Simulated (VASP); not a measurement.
Set up this calculation in VASP 6.6.1, as the native input.

* Task: single point
* Functional: LDA
* Potentials or basis: VASP PAW LDA potentials, release 64 (Y_sv, Si, Ir)
* Cutoff: 520 eV
* k mesh: 10 × 10 × 4
* Occupations: gaussian, width 0.1 eV
* Spin: no spin polarisation
* Dipole correction: no
* Further INCAR settings: ALGO = Fast; EDIFF = 1e-07; NBANDS = 48

The structure of YSi2Ir2 lies in POSCAR:

```
YSi2Ir2
1.0
    4.0672722092      0.0000000000      0.0000000000
    0.0000000000      4.0672722092      0.0000000000
    0.0000000000      0.0000000000      9.7017605444
Y Si Ir
2 4 4
Direct
    0.5000000000      0.0000000000      0.2537212417
    0.0000000000      0.5000000000      0.7462787583
    0.0000000000      0.0000000000      0.5000000000
    0.5000000000      0.5000000000      0.5000000000
    0.5000000000      0.0000000000      0.8688629602
    0.0000000000      0.5000000000      0.1311370398
    0.0000000000      0.0000000000      0.0000000000
    0.5000000000      0.5000000000      0.0000000000
    0.5000000000      0.0000000000      0.6284510852
    0.0000000000      0.5000000000      0.3715489148
```

The input as run:

INCAR

```
SYSTEM = YSi2Ir2
PREC = Accurate
ENCUT = 520
EDIFF = 1E-7
ISMEAR = 0
SIGMA = 0.1
LREAL = .FALSE.
LASPH = .TRUE.
NELM = 80
ALGO = Fast
ISIF = 2
LWAVE = .FALSE.
LCHARG = .TRUE.
GGA = CA
LELF = .TRUE.
LVHAR = .TRUE.
NBANDS = 48
```

KPOINTS

```
regular mesh
0
G
  10 10 4
  0 0 0
```

Potentials or basis: VASP PAW LDA potentials, release 64 (Y_sv, Si, Ir).

Run with:

```sh
$ cat potpaw_LDA.64/Y_sv/POTCAR potpaw_LDA.64/Si/POTCAR potpaw_LDA.64/Ir/POTCAR > POTCAR
$ mpirun -np 1 vasp_std > vasp.out
```

Results of the run:

```
Pressure               : 0.9 GPa
Largest force          : 0.052 eV/Å
Band gap on the k mesh : zero (bands 37 and 38 overlap by 2.02 eV)
```

Caveat: spin-orbit coupling is left out, which moves the levels of the heavy elements.

Wall time 19 min on 1 thread of Intel(R) Xeon(R) Platinum 8375C CPU @ 2.90GHz (Ice Lake) (shared host), peak memory 0.49 GiB.
